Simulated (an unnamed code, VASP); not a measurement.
## GdSbTe3 in VASP and in the unnamed code

Contents of INCAR:

```
SYSTEM = GdSbTe3
PREC = Accurate ; ENCUT = 520
EDIFF = 1E-6 ; ISMEAR = 0
SIGMA = 0.1 ; LREAL = .False.
LASPH = .True. ; NELM = 150
ALGO = Normal ; ISIF = 2
LWAVE = .False. ; LCHARG = .False.
ISPIN = 2 ; MAGMOM = 7 0 0 0 0
LORBIT = 11 ; LMAXMIX = 6
GGA = PE ; NBANDS = 32
```

File KPOINTS:

```
Automatic mesh
0
Gamma
  4 4 4
  0 0 0
```

The input POSCAR:

```
GdSbTe3
1.0
    5.1240234800      0.0000000000      0.0000000000
    0.0000000000      5.1240234800      0.0000000000
    0.0000000000      0.0000000000      5.1240234800
Gd Sb Te
1 1 3
Direct
    0.5000000000      0.5000000000      0.5000000000
    0.0000000000      0.0000000000      0.0000000000
    0.5000000000      0.0000000000      0.5000000000
    0.5000000000      0.5000000000      0.0000000000
    0.0000000000      0.5000000000      0.5000000000
```

Input for the unnamed code:

```yaml
crystal:
  lattice:
    - [5.12402348, 0.0, 0.0]
    - [0.0, 5.12402348, 0.0]
    - [0.0, 0.0, 5.12402348]
  atoms:
    - { symbol: Gd, position: [0.5, 0.5, 0.5], spin: 7.0 }
    - { symbol: Sb, position: [0.0, 0.0, 0.0] }
    - { symbol: Te, position: [0.5, 0.0, 0.5] }
    - { symbol: Te, position: [0.5, 0.5, 0.0] }
    - { symbol: Te, position: [0.0, 0.5, 0.5] }
basis:
  ecutwfc: 420
kpoints:
  mp_grid: { grid: [4, 4, 4] }
hamiltonian:
  xc: pbe
scf:
  occupations: { method: gaussian, width: 0.1 }
  lower_state_search: "off"
output:
  forces: true
  stress: true
  eigenvalues: true
  populations: true
magnetization:
  spin_polarized: true
```

Change from the starting cell: species swapped into the SrTiO3 type (Pm-3m, No. 221).

Alike in both runs: task single point; functional PBE; k mesh 4 × 4 × 4; occupations gaussian, width 0.1 eV; collinear spin.

|  | VASP | unnamed code |
| --- | --- | --- |
| version | VASP 6.6.1 | unnamed code |
| potentials or method | VASP PAW PBE potentials, release 64 (Gd, Sb, Te) | scalar-relativistic, plane waves, PAW |
| plane-wave cutoff (eV) | 520 | 420 |
| valence electrons in the cell | 41 | 81 |

```csv
,VASP,unnamed code,unnamed code less VASP
gap on the k mesh at the Fermi level (eV),none,none,-
net moment per atom (μB),1.39,1.39,-0.001
size of the moment on the site where the two differ most (μB),0.09,0.16,+0.072
```

Site moments also hang on the region over which each program counts them. A gap of «none» marks a metal or a gap that the smearing closes. VASP's potentials hold 41 valence electrons a cell and the unnamed code's 81, so a difference there can come from the potentials and not from the codes.

Spin-orbit coupling is off throughout.

How long it took:

|  | VASP | unnamed code |
| --- | --- | --- |
| wall time | not given | 14 s |
| run on | 1 core | 1 thread |
| processor | Intel Xeon Platinum 8488C (Sapphire Rapids) | Intel Xeon Platinum 8488C (Sapphire Rapids) |
| launch command | `mpirun -np 1 vasp_std > vasp.out` | `dft run input.yaml --threads 1 --pin off --max-ram 2560MiB --backend cpu --events-out ev --progress --plain --runs-dir out` |

Each run was timed once on a shared host, so it is rough. A run may also have computed things that aren't shown. The unnamed code was a development build.
